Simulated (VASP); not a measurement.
ZnAu, 2 atoms in the cell. The structure is tetragonal, space group P4/mmm (No. 123). Conventional cell: a = 3.141 Å, b = 3.141 Å, c = 3.281 Å, α = 90.00°, β = 90.00°, γ = 90.00°. Zn (site symmetry 4/mmm) has 8 Au at 2.76 Å and 6 Zn at 3.14 to 3.28 Å within 3.6 Å. Within 3.6 Å of Au (site symmetry 4/mmm) lie 8 Zn at 2.76 Å and 6 Au at 3.14 to 3.28 Å. 

| Item | Value |
| --- | --- |
| Program | VASP 6.6.1 |
| Task | single point |
| Functional | PBE |
| Potentials or basis | VASP PAW PBE potentials, release 64 (Zn, Au) |
| Cutoff | 520 eV |
| k mesh | 20 × 20 × 14 |
| Occupations | gaussian, width 0.1 eV |
| Spin | no spin polarisation |
| Dipole correction | no |
| Further INCAR settings | ALGO = Fast; EDIFF = 1e-07; NBANDS = 18 |

Potentials or basis: VASP PAW PBE potentials, release 64 (Zn, Au).

Run with:

```sh
$ cat potpaw_PBE.64/Zn/POTCAR potpaw_PBE.64/Au/POTCAR > POTCAR
$ mpirun -np 1 vasp_std > vasp.out
```

Hardware: 1 thread of Intel(R) Xeon(R) 6975P-C (Granite Rapids), with other jobs on the host.

How long does it take, and how much memory?

Wall time 78 s on 1 thread of Intel(R) Xeon(R) 6975P-C (Granite Rapids) (shared host), peak memory 0.41 GiB. Counts: scf iterations 15, k points 528.
